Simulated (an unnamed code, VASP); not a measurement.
Two plane-wave programs on Ca

```
Ca
1.0
     3.41308    0.00000    0.00000
     0.00000    3.41308    0.00000
     0.00000    0.00000    3.41308
Ca
1
Direct
  0.00000 0.00000 0.00000
```

Alike in both runs: functional revPBE; dispersion D3(BJ); k mesh 12 × 12 × 12; occupations fermi-dirac, width 0.1 eV; no spin polarisation.

The unnamed code relaxed the structure, and its values are those at the end. VASP's run is a single point on that final structure, the one shown.

```csv
,VASP,unnamed code
version,VASP 6.6.1,unnamed code
potentials or method,"VASP PAW PBE potentials, release 64 (Ca_sv), cutoff 520 eV","plane waves, PAW"
valence electrons in the cell,10,10
```

```tsv
	VASP	unnamed code	unnamed code less VASP
pressure (GPa)	0.0	0.0	0.00
```

VASP's potentials were made for PBE, not for revPBE.

How long it took:

- unnamed code: 10 s of wall time on 1 thread of an Arm Neoverse V2.

Each time is that of a single run on a shared host, so it is rough. The unnamed code's time covers its whole relaxation, of 11 steps. The unnamed code was a development build.
